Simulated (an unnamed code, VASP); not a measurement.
CoO in VASP and in the unnamed code

```
Co O
1.0
     0.00000    2.13150    2.13150
     2.13150    0.00000    2.13150
     2.13150    2.13150    0.00000
Co O
1 1
Direct
  0.00000 0.00000 0.00000
  0.50000 0.50000 0.50000
```

Alike in both runs: task single point; functional PBEsol; k mesh 20 × 20 × 20; occupations gaussian, width 0.15 eV; collinear spin.

```csv
,VASP,unnamed code
version,VASP 6.6.1,unnamed code
potentials or method,"VASP PAW PBE potentials, release 64 (Co, O)","scalar-relativistic, plane waves, PAW"
plane-wave cutoff (eV),520,420
valence electrons in the cell,15,23
```

```csv
,VASP,unnamed code,unnamed code less VASP
gap on the k mesh at the Fermi level (eV),none,none,-
pressure (GPa),-11.3,-10.8,+0.51
net moment per atom (μB),1.46,1.48,+0.011
size of the moment on the site where the two differ most (μB),2.56,2.50,-0.064
```

VASP's potentials were made for PBE, not for PBEsol. Site moments also hang on the region over which each program counts them. A gap of «none» marks a metal or a gap that the smearing closes. VASP's potentials hold 15 valence electrons a cell and the unnamed code's 23, so a difference there can come from the potentials and not from the codes.

Time and hardware:

- unnamed code: 21 s of wall time on 1 thread of an Intel Xeon Platinum 8259CL (Skylake/Cascade Lake), started by `dft run input.yaml --threads 1 --pin off --max-ram 2560MiB --backend cpu --events-out ev --progress --plain --runs-dir out`.

Each run was timed once on a host shared with other jobs, which can slow it. A run may also have computed things that aren't shown. The unnamed code was a development build. These times show the scale of the cost.
